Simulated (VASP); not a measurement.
Si, 2 atoms in the cell. The structure is cubic, space group Fd-3m (No. 227). Conventional cell: a = 5.444 Å, b = 5.444 Å, c = 5.444 Å, α = 90.00°, β = 90.00°, γ = 90.00°. Within 3.1 Å of Si (site symmetry -43m) lie 4 Si at 2.36 Å. 

```yaml
Program: VASP 6.6.1
Task: single point
Functional: PBE
Potentials_or_basis: VASP PAW PBE potentials, release 64 (Si)
Cutoff: 520 eV
k_mesh: 12 × 12 × 12
Occupations: gaussian, width 0.01 eV
Spin: no spin polarisation
Dipole_correction: no
Further_INCAR_settings: ALGO = Normal; EDIFF = 1e-06; NBANDS = 11
```

Potentials or basis: VASP PAW PBE potentials, release 64 (Si).

The run is started by

```bash
$ cat potpaw_PBE.64/Si/POTCAR > POTCAR
$ mpirun -np 1 vasp_std > vasp.out
```

Hardware: 1 thread of Intel Xeon 8259CL, with other jobs on the host.

**Question.** How long does it take, and how much memory?

**Answer.** Run time: 41 s on 1 thread of Intel Xeon 8259CL, with other jobs on the host, peak memory 0.17 GiB. Counts: scf iterations 11, k points 72.
